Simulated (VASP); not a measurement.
# Ac2Se (P-3m1) in VASP: a series of runs

Runs on Ac2Se. Level: LDA. Tasks: single point, relaxation of shape and atoms at fixed volume.

Program: VASP 6.6.1. These are calculated values, not measurements. Logs are shortened: lines on timing, memory, paths and dates and some standing lists are left out, and cuts for length are marked.

## (1) The cell of the first run

Symmetry: P-3m1, No. 164, trigonal system. The conventional cell has a = 4.160 Å, b = 4.160 Å, c = 7.258 Å, α = 90.00°, β = 90.00°, γ = 120.00°. Ac (site symmetry 3m) has 3 Se at 3.09 Å and 9 Ac at 4.14 to 4.16 Å within 4.2 Å. Se (site symmetry -3m) has 6 Ac at 3.09 Å and 6 Se at 4.16 Å within 4.2 Å.

## (2) Single point, LDA

File INCAR:

```
PREC     = Accurate       # precision mode
ENCUT    = 520            # plane-wave cutoff, eV
EDIFF    = 1E-6           # SCF threshold, eV
ISMEAR   = 0              # smearing method
SIGMA    = 0.05           # smearing width, eV
LREAL    = False          # projectors in reciprocal space
LASPH    = True           # aspherical terms in the spheres
NELM     = 100            # most SCF steps
ALGO     = Normal         # electronic algorithm
ISIF     = 2              # what is computed and relaxed
LWAVE    = False          # write WAVECAR
LCHARG   = True           # write CHGCAR
GGA      = CA             # functional
LELF     = True           # ELF
LVHAR    = True         
NBANDS   = 21             # bands
```

File KPOINTS:

```
Automatic mesh
0
Gamma
  8 8 4
```

File POSCAR:

```
Ac2Se
1.0
    4.1599149398      0.0000000000      0.0000000000
   -2.0799574699      3.6025920155      0.0000000000
    0.0000000000      0.0000000000      7.2575524513
Ac Se
2 1
Direct
    0.3333333333      0.6666666667      0.2676746628
    0.6666666667      0.3333333333      0.7323253372
    0.0000000000      0.0000000000      0.0000000000
```

Potentials or basis: VASP PAW LDA potentials, release 64 (Ac, Se).

The run is started by

```console
$ cat potpaw_LDA.64/Ac/POTCAR potpaw_LDA.64/Se/POTCAR > POTCAR
$ mpirun -np 1 vasp_std > vasp.out
```

OUTCAR:

```text
PREC = Accurate
   ENCUT = 520
   EDIFF = 1E-6
   ISMEAR = 0
   LREAL = False
   LASPH = True
   NELM = 100
   ISIF = 2
   GGA = CA

 ion  position               nearest neighbor table
   1  0.333  0.667  0.268-   3 3.09   3 3.09   3 3.09
   2  0.667  0.333  0.732-   3 3.09   3 3.09   3 3.09
   3  0.000  0.000  0.000-   1 3.09   2 3.09   2 3.09   1 3.09   2 3.09   1 3.09

  LATTYP: Found a hexagonal cell.
 ALAT       =     4.1599149398
 C/A-ratio  =     1.7446396276

  Lattice vectors:

 A1 = (   4.1599149398,   0.0000000000,   0.0000000000)
 A2 = (  -2.0799574699,   3.6025920155,   0.0000000000)
 A3 = (   0.0000000000,   0.0000000000,   7.2575524513)

Analysis of symmetry for initial positions (statically):
=====================================================================
 Subroutine PRICEL returns:
 Original cell was already a primitive cell.

 Routine SETGRP: Setting up the symmetry group for a
 hexagonal supercell.

 Subroutine GETGRP returns: Found 12 space group operations
 (whereof 12 operations were pure point group operations)
 out of a pool of 24 trial point group operations.

The static configuration has the point symmetry D_3d.

Analysis of symmetry for dynamics (positions and initial velocities):
=====================================================================
 Subroutine PRICEL returns:
 Original cell was already a primitive cell.

 Routine SETGRP: Setting up the symmetry group for a
 hexagonal supercell.

 Subroutine GETGRP returns: Found 12 space group operations
 (whereof 12 operations were pure point group operations)
 out of a pool of 24 trial point group operations.

The dynamic configuration has the point symmetry D_3d.

 Subroutine INISYM returns: Found 12 space group operations
 (whereof 12 operations are pure point group operations),
 and found     1 'primitive' translations

----------------------------------------------------------------------------------------

                                     Primitive cell

  volume of cell :     108.7651

  direct lattice vectors                    reciprocal lattice vectors
     4.159914940  0.000000000  0.000000000     0.240389531  0.138788960  0.000000000
    -2.079957470  3.602592015  0.000000000     0.000000000  0.277577920  0.000000000
     0.000000000  0.000000000  7.257552451     0.000000000  0.000000000  0.137787499

  length of vectors
     4.159914940  4.159914940  7.257552451     0.277577920  0.277577920  0.137787499

  position of ions in fractional coordinates (direct lattice)
     0.333333333  0.666666667  0.267674663
     0.666666667  0.333333333  0.732325337
     0.000000000  0.000000000  0.000000000

  ion indices of the primitive-cell ions
   primitive index   ion index
                 1           1
                 2           2
                 3           3

----------------------------------------------------------------------------------------

 KPOINTS: Automatic mesh

Automatic generation of k-mesh.
 Grid dimensions read from file:
 generate k-points for:    8    8    4

 Generating k-lattice:

  Cartesian coordinates                     Fractional coordinates (reciprocal lattice)
     0.030048691  0.017348620  0.000000000     0.125000000  0.000000000  0.000000000
     0.000000000  0.034697240  0.000000000     0.000000000  0.125000000  0.000000000
     0.000000000  0.000000000  0.034446875     0.000000000  0.000000000  0.250000000

  Length of vectors
     0.034697240  0.034697240  0.034446875

  Shift w.r.t. Gamma in fractional coordinates (k-lattice)
     0.000000000  0.000000000  0.000000000

 Subroutine IBZKPT returns following result:
 ===========================================

 Found     35 irreducible k-points:

 Following reciprocal coordinates:
            Coordinates               Weight
  0.000000  0.000000  0.000000      1.000000
  0.125000 -0.000000  0.000000      6.000000
  0.250000 -0.000000  0.000000      6.000000
  0.375000 -0.000000  0.000000      6.000000
  0.500000 -0.000000  0.000000      3.000000
  0.125000  0.125000  0.000000      6.000000
[... 16 lines left out ...]
 -0.125000  0.500000  0.250000     12.000000
  0.250000  0.250000  0.250000     12.000000
 [... further k-points ...]
   k-points           NKPTS =     35   k-points in BZ     NKDIM =     35   number of bands    NBANDS=     21
   number of dos      NEDOS =    301   number of ions     NIONS =      3
   total plane-waves  NPLWV =  55296
   dimension x,y,z NGX =    32 NGY =   32 NGZ =   54
   dimension x,y,z NGXF=    64 NGYF=   64 NGZF=  108
   ions per type =               2   1
   NGX,Y,Z   is equivalent  to a cutoff of  12.79, 12.79, 12.37 a.u.
   NGXF,Y,Z  is equivalent  to a cutoff of  25.58, 25.58, 24.74 a.u.
 SYSTEM =  unknown system
   PREC   = accura    normal or accurate (medium, high low for compatibility)
   ISTART =      0    job   : 0-new  1-cont  2-samecut
   ICHARG =      2    charge: 1-file 2-atom 10-const
   ISPIN  =      1    spin polarized calculation?
   LNONCOLLINEAR =      F non collinear calculations
   LSORBIT =      F    spin-orbit coupling
   LASPH  =      T    aspherical Exc in radial PAW
   ENCUT  =  520.0 eV  38.22 Ry    6.18 a.u.   7.73  7.73 13.49*2*pi/ulx,y,z
   NELM   =    100;   NELMIN=  2; NELMDL= -5     # of ELM steps
   EDIFF  = 0.1E-05   stopping-criterion for ELM
   LREAL  =      F    real-space projection
   EDIFFG = 0.1E-04   stopping-criterion for IOM
   NSW    =      0    number of steps for IOM
   IBRION =     -1    ionic relax: 0-MD 1-quasi-New 2-CG
   NFREE  =      0    steps in history (QN), initial steepest desc. (CG)
   ISIF   =      2    stress and relaxation
   ISYM   =      2    0-nonsym 1-usesym 2-fastsym
   POTIM  = 0.5000    time-step for ionic-motion
   TEBEG  =    0.0;   TEEND  =   0.0 temperature during run
   PSTRESS=    0.0 pullay stress
   NELECT =      28.0000    total number of electrons
   NUPDOWN=      -1.0000    fix difference up-down
   EMIN   =  10.00;   EMAX   =-10.00  energy-range for DOS
[... 5 lines left out ...]
     AMIX     =   0.40;   BMIX     =  1.00
     AMIX_MAG =   1.60;   BMIX_MAG =  1.00
  volume/ion in A,a.u.               =      36.26       244.66
  Fermi-wavevector in a.u.,A,eV,Ry     =   1.041432  1.968021 14.756616  1.084581
  Thomas-Fermi vector in A             =   2.176052
   LORBIT       =      0    0 simple, 1 ext, 2 COOP (PROOUT), +10 PAW based schemes
   GGA     = CA    functional components
   LHFCALC =     F    Hartree Fock is set to
   AEXX    =    0.0000 exact exchange contribution
   IVDW    =     0    specifies the selected vdW correction
   LEPSILON=     F    determine dielectric tensor
   LRPA    =     F    only Hartree local field effects (RPA)
 non-spin polarized calculation
 Gauss-broadening in eV      SIGMA  =   0.05
  energy-cutoff  :      520.00
  volume of cell :      108.77
 maximum number of plane-waves:      2961
 NGX is ok and might be reduce to    32
   NGX = 15   NGY = 15   NGZ = 27

 number of electron      28.0000001 magnetization

 Free energy of the ion-electron system (eV)
  ---------------------------------------------------
  ext. energy  EPLUGINS =         0.00000000
  ---------------------------------------------------
  free energy    TOTEN  =       -16.73630482 eV

  energy without entropy =      -16.73261442  energy(sigma->0) =      -16.73445962

 E-fermi :   6.1628     XC(G=0):  -9.7587

 val. band max:        6.1307632693   @ k =   0.1250   0.1250   0.5000
 cond. band min:       6.1649532491   @ k =   0.2500   0.2500   0.2500
 fundamental gap:      0.0341899798
 Fermi energy:         6.1627948088

 k-point     1 :       0.0000    0.0000    0.0000
  band No.  band energies     occupation
      1     -29.3788      2.00000
      2     -29.3394      2.00000
      3     -10.2880      2.00000
      4      -8.9732      2.00000
      5      -8.8900      2.00000
      6      -8.8900      2.00000
[... 13 lines left out ...]
     20       8.1572      0.00000
     21       8.1572      0.00000

 k-point     2 :       0.1250   -0.0000    0.0000
  band No.  band energies     occupation
      1     -29.3718      2.00000
      2     -29.3351      2.00000
      3     -10.2219      2.00000
      4      -9.0667      2.00000
      5      -9.0058      2.00000
      6      -8.9314      2.00000
[... 13 lines left out ...]
     20       8.5638      0.00000
     21       8.8536      0.00000

 k-point     3 :       0.2500   -0.0000    0.0000
  band No.  band energies     occupation
      1     -29.3544      2.00000
      2     -29.3251      2.00000
      3     -10.0718      2.00000
      4      -9.3957      2.00000
      5      -9.2734      2.00000
      6      -9.0195      2.00000
[... 13 lines left out ...]
     20       9.0845      0.00000
     21       9.5816      0.00000

 k-point     4 :       0.3750   -0.0000    0.0000
  band No.  band energies     occupation
      1     -29.3355      2.00000
      2     -29.3164      2.00000
      3     -10.0492      2.00000
      4      -9.5137      2.00000
      5      -9.4756      2.00000
      6      -9.0999      2.00000
[... 13 lines left out ...]
     20       9.3241      0.00000
     21       9.3878      0.00000

 k-point     5 :       0.5000   -0.0000    0.0000
  band No.  band energies     occupation
      1     -29.3266      2.00000
      2     -29.3139      2.00000
      3     -10.1128      2.00000
      4      -9.6069      2.00000
      5      -9.3495      2.00000
      6      -9.1570      2.00000
[... 13 lines left out ...]
     20       9.8339      0.00000
     21       9.8949      0.00000
[... 382 lines left out ...]
     20       9.2467      0.00000
     21       9.7343      0.00000

 k-point    22 :       0.3750    0.1250    0.2500
  band No.  band energies     occupation
      1     -29.3252      2.00000
      2     -29.3152      2.00000
      3     -10.0599      2.00000
      4      -9.6357      2.00000
      5      -9.3573      2.00000
      6      -9.1432      2.00000
[... 13 lines left out ...]
     20       9.6609      0.00000
     21       9.8146      0.00000

 k-point    23 :      -0.1250    0.5000    0.2500
  band No.  band energies     occupation
      1     -29.3253      2.00000
      2     -29.3152      2.00000
      3     -10.1039      2.00000
      4      -9.6001      2.00000
      5      -9.2766      2.00000
      6      -9.2013      2.00000
[... 13 lines left out ...]
     20       9.7323      0.00000
     21      10.0904      0.00000

 k-point    24 :       0.2500    0.2500    0.2500
  band No.  band energies     occupation
      1     -29.3253      2.00000
      2     -29.3152      2.00000
      3     -10.0169      2.00000
      4      -9.5626      2.00000
      5      -9.3337      2.00000
      6      -9.2573      2.00000
[... 13 lines left out ...]
     20       9.7259      0.00000
     21       9.9695      0.00000

 [... further k-points ...]

------------------------ aborting loop because EDIFF is reached ----------------------------------------

  FORCE on cell =-STRESS in cart. coord.  units (eV):
  Direction    XX          YY          ZZ          XY          YZ          ZX
  --------------------------------------------------------------------------------------
  -------------------------------------------------------------------------------------
  Total        0.1491789      0.1491789      0.1225774     -0.0000000      0.0000000      0.0000000
  in kB        2.1974973      2.1974973      1.8056398     -0.0000000      0.0000000      0.0000000
  external PRESSURE =       2.0668782 kB  Pullay stress =       0.0000000 kB

 VOLUME and BASIS-vectors are now :
 -----------------------------------------------------------------------------
  energy-cutoff  :      520.00
  volume of cell :      108.77
      direct lattice vectors                 reciprocal lattice vectors
     4.159914940  0.000000000  0.000000000     0.240389531  0.138788960  0.000000000
    -2.079957470  3.602592015  0.000000000     0.000000000  0.277577920  0.000000000
     0.000000000  0.000000000  7.257552451     0.000000000  0.000000000  0.137787499

 POSITION                                       TOTAL-FORCE (eV/Angst)
 -----------------------------------------------------------------------------------
     -0.00000      2.40173      1.94266         0.000000     -0.000000     -0.000082
      2.07996      1.20086      5.31489        -0.000000      0.000000      0.000082
      0.00000      0.00000      0.00000         0.000000      0.000000      0.000000
 -----------------------------------------------------------------------------------
    total drift:                                0.000000     -0.000000      0.000000

  FREE ENERGIE OF THE ION-ELECTRON SYSTEM (eV)
  ---------------------------------------------------
  free  energy   TOTEN  =       -16.7363048211 eV

  energy  without entropy=      -16.7326144156  energy(sigma->0) =      -16.73445962
```

It took 52 s on 1 thread of Intel Xeon Platinum 8375C at 2.90GHz (Ice Lake), shared host; peak memory 0.24 GiB.

What came out:

- Free energy: -16.7363 eV
- Pressure: 0.2 GPa
- Band gap on the k mesh: zero (bands 14 and 15 overlap by 0.30 eV)

Caveat: spin-orbit coupling is left out, which moves the levels of the heavy elements.

## (3) Relaxation of shape and atoms at fixed volume, LDA

File INCAR:

```
SYSTEM = Ac2Se
PREC = Accurate
ENCUT = 600
EDIFF = 1E-7
ISMEAR = 0
SIGMA = 0.05
LREAL = .False.
LASPH = .True.
NELM = 100
ALGO = Normal
ISIF = 4
LWAVE = .False.
LCHARG = .False.
IBRION = 2
NSW = 60
EDIFFG = -0.01
```

File KPOINTS:

```
regular mesh
0
Gamma
  8 8 4
  0 0 0
```

File POSCAR:

```
Ac2Se
1.0
    4.1447498765      0.0000000000      0.0000000000
   -2.0723749383      3.5894586854      0.0000000000
    0.0000000000      0.0000000000      7.3107583601
Ac Se
2 1
Direct
    0.3333333333      0.6666666667      0.2685513353
    0.6666666667      0.3333333333      0.7314486647
    0.0000000000      0.0000000000      0.0000000000
```

Potentials or basis: VASP PAW LDA potentials, release 64 (Ac, Se).

The run is started by

```console
$ cat potpaw_LDA.64/Ac/POTCAR potpaw_LDA.64/Se/POTCAR > POTCAR
$ mpirun -np 1 vasp_std > vasp.out
```

Wall time 3 min (1 thread of Intel Xeon Platinum 8375C at 2.90GHz (Ice Lake), shared host); peak memory 0.27 GiB.

It converged, with:

```
Free energy               : -16.7363 eV
Energy gained by relaxing : 0.5 meV/atom
Ionic steps               : 5
Pressure after relaxing   : 0.2 GPa
Band gap on the k mesh    : zero (bands 14 and 15 overlap by 0.30 eV)
```

Step by step:
```tsv
step	energy change (eV)	largest force (eV/Å)	pressure (GPa)	volume (Å³)
1	0.0000	0.0273	0.12	108.77
2	-0.0010	0.0218	0.15	108.77
3	-0.0014	0.0154	0.18	108.77
4	-0.0015	0.0111	0.19	108.77
5	-0.0015	0.0000	0.21	108.77
```

Final structure:
```cif
data_structure
_symmetry_space_group_name_H-M 'P 1'
_symmetry_Int_Tables_number 1
_cell_length_a 4.1615
_cell_length_b 4.1615
_cell_length_c 7.2521
_cell_angle_alpha 90.000
_cell_angle_beta 90.000
_cell_angle_gamma 120.000
_cell_volume 108.77
loop_
_atom_site_label
_atom_site_type_symbol
_atom_site_fract_x
_atom_site_fract_y
_atom_site_fract_z
_atom_site_occupancy
Ac1 Ac 0.33333 0.66667 0.26766 1
Ac2 Ac 0.66667 0.33333 0.73234 1
Se1 Se 0.00000 0.00000 0.00000 1
```

Levels at points of the mesh, in eV from the Fermi level:
| k point | band 11 | band 12 | band 13 | band 14 | band 15 | band 16 | band 17 | band 18 |
| --- | --- | --- | --- | --- | --- | --- | --- | --- |
| (0.00, 0.00, 0.00) | -3.40 | -3.40 | -2.44 | 0.12 | 0.24 | 1.25 | 1.25 | 1.96 |
| (0.50, 0.00, 0.00) | -4.06 | -3.61 | -1.56 | -0.07 | 0.49 | 1.60 | 2.07 | 2.58 |
| (0.00, 0.00, 0.50) | -3.43 | -3.43 | -1.42 | -0.77 | 1.00 | 1.00 | 1.25 | 1.72 |
| (0.50, 0.00, 0.50) | -4.11 | -3.53 | -0.95 | -0.27 | -0.17 | 0.59 | 1.86 | 3.04 |

Caveat: spin-orbit coupling is left out, which moves the levels of the heavy elements.

## (4) Single point, LDA (37.88 Å³/atom)

This run uses another cell than the first one, of 37.88 Å³/atom.

File INCAR:

```
SYSTEM = Ac2Se
PREC     = Accurate       ! precision mode
ENCUT    = 520            ! plane-wave cutoff, eV
EDIFF    = 1E-6           ! SCF threshold, eV
ISMEAR   = 0              ! smearing method
SIGMA    = 0.05           ! smearing width, eV
LREAL    = .False.        ! projectors in reciprocal space
LASPH    = .True.         ! aspherical terms in the spheres
NELM     = 100            ! most SCF steps
ALGO     = Normal         ! electronic algorithm
ISIF     = 2              ! what is computed and relaxed
LWAVE    = .False.        ! write WAVECAR
LCHARG   = .False.        ! write CHGCAR
NBANDS   = 21             ! bands
```

File KPOINTS:

```
Automatic mesh
0
Gamma
  8 8 4
  0 0 0
```

File POSCAR:

```
Ac2Se
1.0
    4.2241278338      0.0000000000      0.0000000000
   -2.1120639169      3.6582020129      0.0000000000
    0.0000000000      0.0000000000      7.3544704035
Ac Se
2 1
Direct
    0.3333333333      0.6666666667      0.2623856139
    0.6666666667      0.3333333333      0.7376143861
    0.0000000000      0.0000000000      0.0000000000
```

The run is started by

```console
$ cat potpaw_LDA.64/Ac/POTCAR potpaw_LDA.64/Se/POTCAR > POTCAR
$ mpirun -np 1 vasp_std > vasp.out
```

Run time: 61 s. Hardware: 1 thread of Intel Xeon Platinum 8375C at 2.90GHz (Ice Lake), shared host; peak memory 0.25 GiB.

It converged, with:

```
Free energy            : -16.7177 eV
Pressure               : -1.4 GPa
Largest force          : 0.007 eV/Å
Band gap on the k mesh : zero (bands 14 and 15 overlap by 0.40 eV)
```

Forces in eV/Å, atoms in the order of the input:
```
Ac   0.000  0.000  0.007
Ac   0.000  0.000 -0.007
Se   0.000  0.000  0.000
```

Stress tensor (GPa, compression positive):
```
-1.31  0.00  0.00
 0.00 -1.31  0.00
 0.00  0.00 -1.49
```

Levels at points of the mesh, in eV from the Fermi level:
```tsv
k point	band 11	band 12	band 13	band 14	band 15	band 16	band 17	band 18
(0.00, 0.00, 0.00)	-3.44	-3.44	-2.44	0.24	0.26	1.23	1.23	1.92
(0.50, 0.00, 0.00)	-4.01	-3.62	-1.44	-0.05	0.41	1.60	2.04	2.58
(0.00, 0.00, 0.50)	-3.47	-3.47	-1.32	-0.86	0.99	0.99	1.14	1.64
(0.50, 0.00, 0.50)	-4.05	-3.55	-0.91	-0.29	-0.05	0.57	1.91	2.91
```

Caveat: spin-orbit coupling is left out, which moves the levels of the heavy elements.

## (5) The runs side by side

```csv
task,cell,cutoff (eV),gap on the mesh (eV),pressure (GPa)
single point,"a = 4.160, b = 4.160, c = 7.258 Å, angles 90.0, 90.0, 120.0°, 3 atoms, atomic positions A",520,none,0.2
relaxation of shape and atoms at fixed volume,"relaxed from a = 4.145, b = 4.145, c = 7.311 Å, angles 90.0, 90.0, 120.0°, 3 atoms, atomic positions B",600,none,0.2
single point,"a = 4.224, b = 4.224, c = 7.354 Å, angles 90.0, 90.0, 120.0°, 3 atoms, atomic positions C",520,none,-1.4
```

Alike in all rows: level LDA; potentials or basis VASP PAW LDA potentials, release 64 (Ac, Se); no spin polarisation; k mesh 8 × 8 × 4; smearing gaussian 0.05 eV.

Caveats: spin-orbit coupling is left out, which moves the levels of the heavy elements.

Absolute energies hang on the potentials; compare differences alone.

The gap in the log of VASP goes by the Fermi energy; the results here count the filled bands.